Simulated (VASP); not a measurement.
# NbC2 (P6/mmm) in VASP: relaxation of cell and atoms with PBE

Aim: the relaxation of cell and atoms of NbC2 with PBE.

Program: VASP 6.6.1. These are calculated values, not measurements. Logs are shortened: lines on timing, memory, paths and dates and some standing lists are left out, and cuts for length are marked.

### 1 The cell of the first run

Symmetry: P6/mmm, No. 191, hexagonal system. The conventional cell has a = 3.914 Å, b = 3.914 Å, c = 3.308 Å, α = 90.00°, β = 90.00°, γ = 120.00°. Within 3.7 Å of Nb (site symmetry 6/mmm) lie 12 C at 2.80 Å and 2 Nb at 3.31 Å. Within 3.0 Å of C (site symmetry -6m2) lie 3 C at 2.26 Å and 6 Nb at 2.80 Å.

The cell was generated, and may not be a known phase.

### 2 Relaxation of cell and atoms, PBE

Contents of INCAR:

```
PREC = Accurate ; ENCUT = 600
EDIFF = 1E-7 ; ISMEAR = 0
SIGMA = 0.2 ; LREAL = False
LASPH = True ; NELM = 120
ALGO = Normal ; ISIF = 3
LWAVE = False ; LCHARG = False
GGA = PE ; IBRION = 2
NSW = 36 ; EDIFFG = -0.08
GGA_COMPAT = False ; NELMIN = 4
```

Contents of KPOINTS:

```
regular mesh
0
Gamma
  6 6 6
```

Contents of POSCAR:

```
NbC2
1.0
    3.9137644500      0.0000000000      0.0000000000
   -1.9568822200      3.3894194300      0.0000000000
    0.0000000000      0.0000000000      3.3077980300
Nb C
1 2
Direct
    0.0000000000      0.0000000000      0.0000000000
    0.3333333300      0.6666666700      0.5000000000
    0.6666666700      0.3333333300      0.5000000000
```

Potentials or basis: VASP PAW PBE potentials, release 64 (Nb_sv, C).

Run with:

```sh
$ cat potpaw_PBE.64/Nb_sv/POTCAR potpaw_PBE.64/C/POTCAR > POTCAR
$ mpirun -np 1 vasp_std > vasp.out
```

OUTCAR:

```text
PREC = Accurate
   ENCUT = 600
   EDIFF = 1E-7
   ISMEAR = 0
   LREAL = False
   LASPH = True
   NELM = 120
   ISIF = 3
   GGA = PE
   IBRION = 2
   NSW = 36
   EDIFFG = -0.08
   NELMIN = 4

 ion  position               nearest neighbor table
   1  0.000  0.000  0.000-
   2  0.333  0.667  0.500-
   3  0.667  0.333  0.500-

  LATTYP: Found a hexagonal cell.
 ALAT       =     3.9137644500
 C/A-ratio  =     0.8451704420

  Lattice vectors:

 A1 = (   3.9137644500,   0.0000000000,   0.0000000000)
 A2 = (  -1.9568822200,   3.3894194300,   0.0000000000)
 A3 = (   0.0000000000,   0.0000000000,   3.3077980300)

Analysis of symmetry for initial positions (statically):
=====================================================================
 Subroutine PRICEL returns:
 Original cell was already a primitive cell.

 Routine SETGRP: Setting up the symmetry group for a
 hexagonal supercell.

 Subroutine GETGRP returns: Found 24 space group operations
 (whereof 24 operations were pure point group operations)
 out of a pool of 24 trial point group operations.

The static configuration has the point symmetry D_6h.

Analysis of symmetry for dynamics (positions and initial velocities):
=====================================================================
 Subroutine PRICEL returns:
 Original cell was already a primitive cell.

 Routine SETGRP: Setting up the symmetry group for a
 hexagonal supercell.

 Subroutine GETGRP returns: Found 24 space group operations
 (whereof 24 operations were pure point group operations)
 out of a pool of 24 trial point group operations.

The dynamic configuration has the point symmetry D_6h.

 Subroutine INISYM returns: Found 24 space group operations
 (whereof 24 operations are pure point group operations),
 and found     1 'primitive' translations

----------------------------------------------------------------------------------------

                                     Primitive cell

  volume of cell :      43.8792

  direct lattice vectors                    reciprocal lattice vectors
     3.913764450  0.000000000  0.000000000     0.255508479  0.147517889  0.000000000
    -1.956882220  3.389419430  0.000000000     0.000000000  0.295035778  0.000000000
     0.000000000  0.000000000  3.307798030     0.000000000  0.000000000  0.302315919

  length of vectors
     3.913764450  3.913764440  3.307798030     0.295035778  0.295035778  0.302315919

  position of ions in fractional coordinates (direct lattice)
     0.000000000  0.000000000  0.000000000
     0.333333330  0.666666670  0.500000000
     0.666666670  0.333333330  0.500000000

  ion indices of the primitive-cell ions
   primitive index   ion index
                 1           1
                 2           2
                 3           3

----------------------------------------------------------------------------------------

 KPOINTS: regular mesh

Automatic generation of k-mesh.
 Grid dimensions read from file:
 generate k-points for:    6    6    6

 Generating k-lattice:

  Cartesian coordinates                     Fractional coordinates (reciprocal lattice)
     0.042584746  0.024586315  0.000000000     0.166666667  0.000000000  0.000000000
     0.000000000  0.049172630  0.000000000     0.000000000  0.166666667  0.000000000
     0.000000000  0.000000000  0.050385986     0.000000000  0.000000000  0.166666667

  Length of vectors
     0.049172630  0.049172630  0.050385986

  Shift w.r.t. Gamma in fractional coordinates (k-lattice)
     0.000000000  0.000000000  0.000000000

 Subroutine IBZKPT returns following result:
 ===========================================

 Found     28 irreducible k-points:

 Following reciprocal coordinates:
            Coordinates               Weight
  0.000000  0.000000  0.000000      1.000000
  0.166667  0.000000  0.000000      6.000000
  0.333333  0.000000  0.000000      6.000000
  0.500000  0.000000  0.000000      3.000000
  0.166667  0.166667  0.000000      6.000000
  0.333333  0.166667  0.000000     12.000000
[... 16 lines left out ...]
  0.166667  0.000000  0.500000      6.000000
  0.333333  0.000000  0.500000      6.000000
 [... further k-points ...]
   k-points           NKPTS =     28   k-points in BZ     NKDIM =     28   number of bands    NBANDS=     14
   number of dos      NEDOS =    301   number of ions     NIONS =      3
   total plane-waves  NPLWV =  28672
   dimension x,y,z NGX =    32 NGY =   32 NGZ =   28
   dimension x,y,z NGXF=    64 NGYF=   64 NGZF=   56
   ions per type =               1   2
   NGX,Y,Z   is equivalent  to a cutoff of  13.59, 13.59, 14.07 a.u.
   NGXF,Y,Z  is equivalent  to a cutoff of  27.19, 27.19, 28.14 a.u.
 SYSTEM =  unknown system
   PREC   = accura    normal or accurate (medium, high low for compatibility)
   ISTART =      0    job   : 0-new  1-cont  2-samecut
   ICHARG =      2    charge: 1-file 2-atom 10-const
   ISPIN  =      1    spin polarized calculation?
   LNONCOLLINEAR =      F non collinear calculations
   LSORBIT =      F    spin-orbit coupling
   LASPH  =      T    aspherical Exc in radial PAW
   ENCUT  =  600.0 eV  44.10 Ry    6.64 a.u.   7.82  7.82  6.61*2*pi/ulx,y,z
   NELM   =    120;   NELMIN=  4; NELMDL= -5     # of ELM steps
   EDIFF  = 0.1E-06   stopping-criterion for ELM
   LREAL  =      F    real-space projection
   EDIFFG = -.8E-01   stopping-criterion for IOM
   NSW    =     36    number of steps for IOM
   IBRION =      2    ionic relax: 0-MD 1-quasi-New 2-CG
   NFREE  =      1    steps in history (QN), initial steepest desc. (CG)
   ISIF   =      3    stress and relaxation
   ISYM   =      2    0-nonsym 1-usesym 2-fastsym
   POTIM  = 0.5000    time-step for ionic-motion
   TEBEG  =    0.0;   TEEND  =   0.0 temperature during run
   PSTRESS=    0.0 pullay stress
   NELECT =      21.0000    total number of electrons
   NUPDOWN=      -1.0000    fix difference up-down
   EMIN   =  10.00;   EMAX   =-10.00  energy-range for DOS
   EFERMI =   0.00;   METHOD = LEGACY
   ISMEAR =     0;   SIGMA  =   0.20  broadening in eV -4-tet -1-fermi 0-gaus
   EFERMI_NEDOS =   21; number of points for ismear=-14 and -15
   IALGO  =     38    algorithm
   IMIX   =      4    mixing-type and parameters
     AMIX     =   0.40;   BMIX     =  1.00
     AMIX_MAG =   1.60;   BMIX_MAG =  1.00
  volume/ion in A,a.u.               =      14.63        98.70
  Fermi-wavevector in a.u.,A,eV,Ry     =   1.280545  2.419880 22.310781  1.639796
  Thomas-Fermi vector in A             =   2.412967
   LORBIT       =      0    0 simple, 1 ext, 2 COOP (PROOUT), +10 PAW based schemes
   GGA     = PE    functional components
   LHFCALC =     F    Hartree Fock is set to
   AEXX    =    0.0000 exact exchange contribution
   IVDW    =     0    specifies the selected vdW correction
   LEPSILON=     F    determine dielectric tensor
   LRPA    =     F    only Hartree local field effects (RPA)
 conjugate gradient relaxation of ions
 non-spin polarized calculation
 Gauss-broadening in eV      SIGMA  =   0.20
  energy-cutoff  :      600.00
  volume of cell :       43.88
 maximum number of plane-waves:      1490
 NGX is ok and might be reduce to    32
   NGX = 15   NGY = 15   NGZ = 13

--------------------------------------- Ionic step        1  -------------------------------------------

 number of electron      21.0000002 magnetization

 Free energy of the ion-electron system (eV)
  ---------------------------------------------------
  ext. energy  EPLUGINS =         0.00000000
  ---------------------------------------------------
  free energy    TOTEN  =       -21.37960283 eV

  energy without entropy =      -21.33221152  energy(sigma->0) =      -21.35590717

 E-fermi :   6.5350     XC(G=0): -11.0630

 val. band max:        6.4811113389   @ k =   0.3333   0.0000   0.1667
 cond. band min:       6.5562077018   @ k =   0.3333   0.1667   0.1667
 fundamental gap:      0.0750963629
 Fermi energy:         6.5349844065

 k-point     1 :       0.0000    0.0000    0.0000
  band No.  band energies     occupation
      1     -49.8158      2.00000
      2     -25.7373      2.00000
      3     -25.7373      2.00000
      4     -25.6128      2.00000
      5      -6.2361      2.00000
      6       0.9485      2.00000
      7       2.7324      2.00000
      8       2.7324      2.00000
      9       4.5836      2.00000
     10       5.3162      2.00000
     11       7.4953      0.00000
     12       7.4953      0.00000
     13       7.7713      0.00000
     14       7.7713      0.00000
[... 377 lines left out ...]
      1     -49.7970      2.00000
      2     -25.8272      2.00000
      3     -25.7524      2.00000
      4     -25.7244      2.00000
      5      -4.4813      2.00000
      6      -1.2178      2.00000
      7       2.1697      2.00000
      8       2.2431      2.00000
      9       3.9585      2.00000
     10       4.6541      2.00000
     11       7.0706      0.00015
     12       7.8998      0.00000
     13       8.4958      0.00000
     14       8.6819      0.00000

 [... further k-points ...]

------------------------ aborting loop because EDIFF is reached ----------------------------------------

  FORCE on cell =-STRESS in cart. coord.  units (eV):
  Direction    XX          YY          ZZ          XY          YZ          ZX
  --------------------------------------------------------------------------------------
  -------------------------------------------------------------------------------------
  Total      -13.1771370    -13.1771369     -9.5991278     -0.0000000      0.0000000      0.0000000
  in kB     -481.1413247   -481.1413224   -350.4962473     -0.0000007      0.0000000      0.0000000
  external PRESSURE =    -437.5929648 kB  Pullay stress =       0.0000000 kB
[... 209 lines left out ...]
--------------------------------------- Ionic step        7  -------------------------------------------

 number of electron      20.9999999 magnetization

 Free energy of the ion-electron system (eV)
  ---------------------------------------------------
  ext. energy  EPLUGINS =         0.00000000
  ---------------------------------------------------
  free energy    TOTEN  =       -24.94021867 eV

  energy without entropy =      -24.91903987  energy(sigma->0) =      -24.92962927

 E-fermi :  13.3945     XC(G=0): -13.4479

 val. band max:       13.3132959163   @ k =   0.3333   0.3333   0.1667
 cond. band min:      13.4396536999   @ k =   0.3333   0.0000   0.0000
 fundamental gap:      0.1263577836
 Fermi energy:        13.3944692034

 k-point     1 :       0.0000    0.0000    0.0000
  band No.  band energies     occupation
      1     -42.8098      2.00000
      2     -18.6921      2.00000
      3     -18.6703      2.00000
      4     -18.6703      2.00000
      5      -4.2268      2.00000
      6       6.5959      2.00000
      7       6.5959      2.00000
      8       9.0869      2.00000
      9       9.1009      2.00000
     10       9.9230      2.00000
     11      14.5658      0.00000
     12      14.5658      0.00000
     13      14.7653      0.00000
     14      14.7653      0.00000
[... 377 lines left out ...]
      1     -42.7098      2.00000
      2     -19.2383      2.00000
      3     -19.0125      2.00000
      4     -18.6957      2.00000
      5      -1.8289      2.00000
      6       3.0557      2.00000
      7       5.4552      2.00000
      8       5.9554      2.00000
      9       8.3428      2.00000
     10      11.9124      2.00000
     11      14.2242      0.00000
     12      15.2828      0.00000
     13      15.9450      0.00000
     14      17.4878      0.00000

 [... further k-points ...]

------------------------ aborting loop because EDIFF is reached ----------------------------------------

  FORCE on cell =-STRESS in cart. coord.  units (eV):
  Direction    XX          YY          ZZ          XY          YZ          ZX
  --------------------------------------------------------------------------------------
  -------------------------------------------------------------------------------------
  Total        0.1925236      0.1925236      0.2176007      0.0000000     -0.0000000      0.0000000
  in kB       11.3433007     11.3433006     12.8208214      0.0000000     -0.0000000      0.0000000
  external PRESSURE =      11.8358076 kB  Pullay stress =       0.0000000 kB
[... 18 lines left out ...]
  FREE ENERGIE OF THE ION-ELECTRON SYSTEM (eV)
  ---------------------------------------------------
  free  energy   TOTEN  =       -24.9402186739 eV

  energy  without entropy=      -24.9190398676  energy(sigma->0) =      -24.92962927

 reached required accuracy - stopping structural energy minimisation
```

Run time: 2 min. Hardware: 1 thread of Intel Xeon 8481C, shared host; peak memory 0.19 GiB.

Results:

| Item | Value |
| --- | --- |
| Free energy | -24.9402 eV |
| Relaxed volume | 9.06 Å³/atom |
| Relaxed cell | a = 3.201 Å, b = 3.201 Å, c = 3.065 Å, α = 90.00°, β = 90.00°, γ = 120.00° |
| Space group after relaxing (to 0.1 Å) | P6/mmm (No. 191) |
| Energy gained by relaxing | 1186.9 meV/atom |
| Ionic steps | 7 |
| Pressure after relaxing | 1.2 GPa |
| Band gap on the k mesh | zero (an odd number of electrons rules out a gap without spin polarisation) |

Stress tensor (GPa, compression positive):
```
1.13 0.00 0.00
0.00 1.13 0.00
0.00 0.00 1.28
```

The path:
```
step  energy change (eV)  largest force (eV/Å)  pressure (GPa)  volume (Å³)
   1              0.0000                0.0000          -43.76        43.88
   2             -2.7066                0.0000           65.70        23.05
   3             -3.4520                0.0000            0.03        27.60
   4             -3.4529                0.0000            2.68        27.33
   5             -3.5596                0.0000            1.27        27.21
   6             -3.5606                0.0000            1.20        27.20
   7             -3.5606                0.0000            1.18        27.19
```

Final structure:
```
CELL_PARAMETERS angstrom
3.20065 0.00000 0.00000
-1.60032 2.77184 0.00000
0.00000 0.00000 3.06513
ATOMIC_POSITIONS crystal
Nb 0.00000 0.00000 0.00000
C 0.33333 0.66667 0.50000
C 0.66667 0.33333 0.50000
```

Caveat: the volume moved by over 15 % at a fixed basis, so the end points are rough; the highest band is partly filled, so the run has too few bands; an odd number of electrons without spin polarisation forces a metal; a magnetic or distorted state may lie lower.

The gap in the log of VASP goes by the Fermi energy; the results here count the filled bands.